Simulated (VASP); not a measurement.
# Ni (Fm-3m) in VASP: single point with LDA

Aim: the single point of Ni with LDA.

Everything below comes from runs of VASP 6.6.1. Logs are shortened: lines on timing, memory, paths and dates and some standing lists are left out, and cuts for length are marked.

## Step 1: The cell of the first run

It takes space group Fm-3m (No. 225, cubic). The conventional cell has a = 3.425 Å, b = 3.425 Å, c = 3.425 Å, α = 90.00°, β = 90.00°, γ = 90.00°. Ni (site symmetry m-3m) has 12 Ni at 2.42 Å within 3.2 Å.

## Step 2: Single point, LDA, collinear spin, ferromagnetic start

File INCAR:

```
SYSTEM = Ni
PREC = Accurate
ENCUT = 600
EDIFF = 1E-6
ISMEAR = 0
SIGMA = 0.1
LREAL = .FALSE.
LASPH = .TRUE.
NELM = 200
ALGO = Normal
ISIF = 2
LWAVE = .FALSE.
LCHARG = .FALSE.
ISPIN = 2
MAGMOM = 0.8
LORBIT = 11
LMAXMIX = 4
GGA = CA
NBANDS = 15
GGA_COMPAT = .FALSE.
```

File KPOINTS:

```
Automatic mesh
0
G
  10 10 10
  0 0 0
```

File POSCAR:

```
Ni
1.0
    0.0000000000      1.7125081878      1.7125081878
    1.7125081878      0.0000000000      1.7125081878
    1.7125081878      1.7125081878      0.0000000000
Ni
1
Direct
    0.0000000000      0.0000000000      0.0000000000
```

Potentials or basis: VASP PAW LDA potentials, release 64 (Ni).

Run with:

```
$ cat potpaw_LDA.64/Ni/POTCAR > POTCAR
$ mpirun -np 1 vasp_std > vasp.out
```

OUTCAR:

```text
SYSTEM = Ni
   PREC = Accurate
   ENCUT = 600
   EDIFF = 1E-6
   ISMEAR = 0
   LREAL = .FALSE.
   LASPH = .TRUE.
   NELM = 200
   ISIF = 2
   ISPIN = 2
   LORBIT = 11
   GGA = CA

 ion  position               nearest neighbor table
   1  0.000  0.000  0.000-

  LATTYP: Found a face centered cubic cell.
 ALAT       =     3.4250163756

  Lattice vectors:

 A1 = (   0.0000000000,   1.7125081878,   1.7125081878)
 A2 = (   1.7125081878,   0.0000000000,   1.7125081878)
 A3 = (   1.7125081878,   1.7125081878,   0.0000000000)

Analysis of symmetry for initial positions (statically):
=====================================================================
 Subroutine PRICEL returns:
 Original cell was already a primitive cell.

 Routine SETGRP: Setting up the symmetry group for a
 face centered cubic supercell.

 Subroutine GETGRP returns: Found 48 space group operations
 (whereof 48 operations were pure point group operations)
 out of a pool of 48 trial point group operations.

The static configuration has the point symmetry O_h .

Analysis of symmetry for dynamics (positions and initial velocities):
=====================================================================
 Subroutine PRICEL returns:
 Original cell was already a primitive cell.

 Routine SETGRP: Setting up the symmetry group for a
 face centered cubic supercell.

 Subroutine GETGRP returns: Found 48 space group operations
 (whereof 48 operations were pure point group operations)
 out of a pool of 48 trial point group operations.

The dynamic configuration has the point symmetry O_h .

Analysis of structural, dynamic, and magnetic symmetry:
=====================================================================
 Subroutine PRICEL returns:
 Original cell was already a primitive cell.

 Routine SETGRP: Setting up the symmetry group for a
 face centered cubic supercell.

 Subroutine GETGRP returns: Found 48 space group operations
 (whereof 48 operations were pure point group operations)
 out of a pool of 48 trial point group operations.

The overall configuration has the point symmetry O_h .

 Subroutine INISYM returns: Found 48 space group operations
 (whereof 48 operations are pure point group operations),
 and found     1 'primitive' translations

----------------------------------------------------------------------------------------

                                     Primitive cell

  volume of cell :      10.0445

  direct lattice vectors                    reciprocal lattice vectors
     0.000000000  1.712508188  1.712508188    -0.291969407  0.291969407  0.291969407
     1.712508188  0.000000000  1.712508188     0.291969407 -0.291969407  0.291969407
     1.712508188  1.712508188  0.000000000     0.291969407  0.291969407 -0.291969407

  length of vectors
     2.421852305  2.421852305  2.421852305     0.505705847  0.505705847  0.505705847

  position of ions in fractional coordinates (direct lattice)
     0.000000000  0.000000000  0.000000000

  ion indices of the primitive-cell ions
   primitive index   ion index
                 1           1

----------------------------------------------------------------------------------------

 KPOINTS: Automatic mesh

Automatic generation of k-mesh.
 Grid dimensions read from file:
 generate k-points for:   10   10   10

 Generating k-lattice:

  Cartesian coordinates                     Fractional coordinates (reciprocal lattice)
    -0.029196941  0.029196941  0.029196941     0.100000000  0.000000000  0.000000000
     0.029196941 -0.029196941  0.029196941     0.000000000  0.100000000  0.000000000
     0.029196941  0.029196941 -0.029196941     0.000000000  0.000000000  0.100000000

  Length of vectors
     0.050570585  0.050570585  0.050570585

  Shift w.r.t. Gamma in fractional coordinates (k-lattice)
     0.000000000  0.000000000  0.000000000

 Subroutine IBZKPT returns following result:
 ===========================================

 Found     47 irreducible k-points:

 Following reciprocal coordinates:
            Coordinates               Weight
  0.000000  0.000000  0.000000      1.000000
  0.100000  0.000000  0.000000      8.000000
  0.200000  0.000000  0.000000      8.000000
  0.300000  0.000000  0.000000      8.000000
  0.400000  0.000000  0.000000      8.000000
  0.500000  0.000000  0.000000      4.000000
[... 16 lines left out ...]
  0.300000  0.300000  0.000000      6.000000
  0.400000  0.300000  0.000000     24.000000
 [... further k-points ...]
   k-points           NKPTS =     47   k-points in BZ     NKDIM =     47   number of bands    NBANDS=     15
   number of dos      NEDOS =    301   number of ions     NIONS =      1
   total plane-waves  NPLWV =   8000
   dimension x,y,z NGX =    20 NGY =   20 NGZ =   20
   dimension x,y,z NGXF=    40 NGYF=   40 NGZF=   40
   ions per type =               1
   NGX,Y,Z   is equivalent  to a cutoff of  13.73, 13.73, 13.73 a.u.
   NGXF,Y,Z  is equivalent  to a cutoff of  27.46, 27.46, 27.46 a.u.
 SYSTEM =  Ni
   PREC   = accura    normal or accurate (medium, high low for compatibility)
   ISTART =      0    job   : 0-new  1-cont  2-samecut
   ICHARG =      2    charge: 1-file 2-atom 10-const
   ISPIN  =      2    spin polarized calculation?
   LNONCOLLINEAR =      F non collinear calculations
   LSORBIT =      F    spin-orbit coupling
   LASPH  =      T    aspherical Exc in radial PAW
   ENCUT  =  600.0 eV  44.10 Ry    6.64 a.u.   4.84  4.84  4.84*2*pi/ulx,y,z
   NELM   =    200;   NELMIN=  2; NELMDL= -5     # of ELM steps
   EDIFF  = 0.1E-05   stopping-criterion for ELM
   LREAL  =      F    real-space projection
   EDIFFG = 0.1E-04   stopping-criterion for IOM
   NSW    =      0    number of steps for IOM
   IBRION =     -1    ionic relax: 0-MD 1-quasi-New 2-CG
   NFREE  =      0    steps in history (QN), initial steepest desc. (CG)
   ISIF   =      2    stress and relaxation
   ISYM   =      2    0-nonsym 1-usesym 2-fastsym
   POTIM  = 0.5000    time-step for ionic-motion
   TEBEG  =    0.0;   TEEND  =   0.0 temperature during run
   PSTRESS=    0.0 pullay stress
   NELECT =      10.0000    total number of electrons
   NUPDOWN=      -1.0000    fix difference up-down
   EMIN   =  10.00;   EMAX   =-10.00  energy-range for DOS
   EFERMI =   0.00;   METHOD = LEGACY
   ISMEAR =     0;   SIGMA  =   0.10  broadening in eV -4-tet -1-fermi 0-gaus
   EFERMI_NEDOS =   21; number of points for ismear=-14 and -15
   IALGO  =     38    algorithm
   IMIX   =      4    mixing-type and parameters
     AMIX     =   0.40;   BMIX     =  1.00
     AMIX_MAG =   1.60;   BMIX_MAG =  1.00
  volume/ion in A,a.u.               =      10.04        67.78
  Fermi-wavevector in a.u.,A,eV,Ry     =   1.634678  3.089093 36.357102  2.672172
  Thomas-Fermi vector in A             =   2.726277
   LORBIT       =     11    0 simple, 1 ext, 2 COOP (PROOUT), +10 PAW based schemes
   GGA     = CA    functional components
   LHFCALC =     F    Hartree Fock is set to
   AEXX    =    0.0000 exact exchange contribution
   IVDW    =     0    specifies the selected vdW correction
   LEPSILON=     F    determine dielectric tensor
   LRPA    =     F    only Hartree local field effects (RPA)
 spin polarized calculation
 Gauss-broadening in eV      SIGMA  =   0.10
  energy-cutoff  :      600.00
  volume of cell :       10.04
 maximum number of plane-waves:       344
   NGX =  9   NGY =  9   NGZ =  9

 number of electron      10.0000000 magnetization       0.8000000

 number of electron       9.9999993 magnetization       0.6487670

 Free energy of the ion-electron system (eV)
  ---------------------------------------------------
  ext. energy  EPLUGINS =         0.00000000
  ---------------------------------------------------
  free energy    TOTEN  =        -6.57908376 eV

  energy without entropy =       -6.57033963  energy(sigma->0) =       -6.57471169

 E-fermi :  10.2258     XC(G=0): -14.0929

 val. band max:       10.2083529254   @ k =   0.5000   0.3000   0.1000
 cond. band min:      10.2313794624   @ k =   0.4000   0.0000   0.0000
 fundamental gap:      0.0230265370
 Fermi energy:        10.2258471775

 spin component 1

 k-point     1 :       0.0000    0.0000    0.0000
  band No.  band energies     occupation
      1       0.6569      1.00000
      2       7.6223      1.00000
      3       7.6223      1.00000
      4       7.6223      1.00000
      5       8.9211      1.00000
      6       8.9211      1.00000
      7      34.6571      0.00000
      8      39.0519      0.00000
      9      39.0519      0.00000
     10      39.0519      0.00000
     11      42.3046      0.00000
     12      42.3046      0.00000
     13      42.3046      0.00000
     14      45.2824      0.00000
     15      52.2052      0.00000
[... 397 lines left out ...]
 k-point    24 :       0.4000    0.3000    0.0000
  band No.  band energies     occupation
      1       5.1556      1.00000
      2       6.0788      1.00000
      3       8.4003      1.00000
      4       9.0524      1.00000
      5       9.6715      1.00000
      6      10.3420      0.05026
      7      24.9364      0.00000
      8      26.1450      0.00000
      9      27.9713      0.00000
     10      32.5720      0.00000
     11      37.4117      0.00000
     12      52.2513      0.00000
     13      52.7915      0.00000
     14      55.6735      0.00000
     15      58.4040      0.00000

 [... further k-points ...]

 spin component 2

 k-point     1 :       0.0000    0.0000    0.0000
  band No.  band energies     occupation
      1       0.7147      1.00000
      2       8.2823      1.00000
      3       8.2823      1.00000
      4       8.2823      1.00000
      5       9.5292      1.00000
      6       9.5292      1.00000
      7      34.6537      0.00000
      8      39.1113      0.00000
      9      39.1113      0.00000
     10      39.1113      0.00000
     11      42.4964      0.00000
     12      42.4964      0.00000
     13      42.4964      0.00000
     14      45.2732      0.00000
     15      52.4175      0.00000
[... 397 lines left out ...]
 k-point    24 :       0.4000    0.3000    0.0000
  band No.  band energies     occupation
      1       5.4277      1.00000
      2       6.6421      1.00000
      3       8.9032      1.00000
      4       9.7221      1.00000
      5      10.3484      0.04148
      6      10.8500      0.00000
      7      25.1119      0.00000
      8      26.3324      0.00000
      9      28.0953      0.00000
     10      32.7690      0.00000
     11      37.5773      0.00000
     12      52.3316      0.00000
     13      52.8913      0.00000
     14      57.0164      0.00000
     15      58.6444      0.00000

 [... further k-points ...]
[... 5 lines left out ...]
  --------------------------------------------------------------------------------------
  -------------------------------------------------------------------------------------
  Total       -0.0059192     -0.0059192     -0.0059192     -0.0000000      0.0000000      0.0000000
  in kB       -0.9441584     -0.9441584     -0.9441584     -0.0000000      0.0000000      0.0000000
  external PRESSURE =      -0.9441584 kB  Pullay stress =       0.0000000 kB

 VOLUME and BASIS-vectors are now :
 -----------------------------------------------------------------------------
  energy-cutoff  :      600.00
  volume of cell :       10.04
      direct lattice vectors                 reciprocal lattice vectors
     0.000000000  1.712508188  1.712508188    -0.291969407  0.291969407  0.291969407
     1.712508188  0.000000000  1.712508188     0.291969407 -0.291969407  0.291969407
     1.712508188  1.712508188  0.000000000     0.291969407  0.291969407 -0.291969407

 POSITION                                       TOTAL-FORCE (eV/Angst)
 -----------------------------------------------------------------------------------
      0.00000      0.00000      0.00000         0.000000      0.000000      0.000000
 -----------------------------------------------------------------------------------
    total drift:                                0.000000      0.000000      0.000000

  FREE ENERGIE OF THE ION-ELECTRON SYSTEM (eV)
  ---------------------------------------------------
  free  energy   TOTEN  =        -6.5790837580 eV

  energy  without entropy=       -6.5703396266  energy(sigma->0) =       -6.57471169

 total charge

# of ion       s       p       d       tot
------------------------------------------
    1        0.535   0.572   8.365   9.473

 magnetization (x)

# of ion       s       p       d       tot
------------------------------------------
    1       -0.003  -0.017   0.669   0.648
```

Run time: 16 s. Hardware: 1 thread of Intel Xeon 8481C, shared host; peak memory 0.13 GiB.

What came out:

- Free energy: -6.5791 eV
- Pressure: -0.1 GPa
- Net moment: 0.65 μB per cell
- Site moments: Ni +0.65 μB
- Valence electrons inside the program's atomic spheres: Ni 9.47
